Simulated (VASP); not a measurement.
Wanted: the native input for a VASP 6.6.1 run.

- Task: single point
- Functional: r2SCAN
- Potentials or basis: VASP PAW PBE potentials, release 64 (Pt)
- Cutoff: 550 eV
- k mesh: 6 × 6 × 4
- Occupations: gaussian, width 0.1 eV
- Spin: no spin polarisation
- Dipole correction: no
- Further INCAR settings: ALGO = Normal; EDIFF = 1e-06; NBANDS = 28

The system is Pt.

```
CELL_PARAMETERS angstrom
2.14129 -3.62908 0.00000
2.14129 3.62908 0.00000
0.00000 0.00000 4.28827
ATOMIC_POSITIONS crystal
Pt 0.15250 0.84750 0.07850
Pt 0.65250 0.34750 0.42150
Pt 0.84750 0.15250 0.92150
Pt 0.34750 0.65250 0.57850
```

These files were run (other wordings do the same):

POSCAR

```
Pt
1.0
    2.1412864732     -3.6290834750      0.0000000000
    2.1412864732      3.6290834750      0.0000000000
    0.0000000000      0.0000000000      4.2882694986
Pt
4
Direct
    0.1525000000      0.8475000000      0.0785000000
    0.6525000000      0.3475000000      0.4215000000
    0.8475000000      0.1525000000      0.9215000000
    0.3475000000      0.6525000000      0.5785000000
```

INCAR.step1

```
SYSTEM = Pt
PREC = Accurate
ENCUT = 550
ISMEAR = 0
SIGMA = 0.1
LREAL = .False.
LASPH = .True.
NELM = 120
NBANDS = 28
GGA = PE
ALGO = Normal
EDIFF = 1E-5
LWAVE = .True.
LCHARG = .False.
GGA_COMPAT = .False.
```

INCAR.step2

```
SYSTEM = Pt
PREC = Accurate
ENCUT = 550
EDIFF = 1E-6
ISMEAR = 0
SIGMA = 0.1
LREAL = .False.
LASPH = .True.
NELM = 120
ALGO = Normal
ISIF = 2
LWAVE = .False.
LCHARG = .False.
METAGGA = R2SCAN
LMIXTAU = .True.
NBANDS = 28
ISTART = 1
GGA_COMPAT = .False.
```

KPOINTS

```
regular mesh
0
Gamma
  6 6 4
  0 0 0
```

Potentials or basis: VASP PAW PBE potentials, release 64 (Pt).

Command:

```sh
$ cat potpaw_PBE.64/Pt/POTCAR > POTCAR
$ cp INCAR.step1 INCAR
$ mpirun -np 1 vasp_std > vasp.out
$ cp INCAR.step2 INCAR
$ mpirun -np 1 vasp_std > vasp.out
```

Results of the run:

```
Pressure               : 29.8 GPa
Largest force          : 2.291 eV/Å
Band gap on the k mesh : zero (bands 20 and 21 overlap by 0.55 eV)
```

Caveat: the k points lie up to 0.37 Å⁻¹ apart, too coarse for converged energies and pressures of a metal; the PAW data sets were made with another functional, which shifts forces and pressure a little; spin-orbit coupling is left out, which moves the levels of the heavy elements.

It took 3.7 min on 1 thread of Intel Xeon 8481C (shared host), peak memory 0.22 GiB.
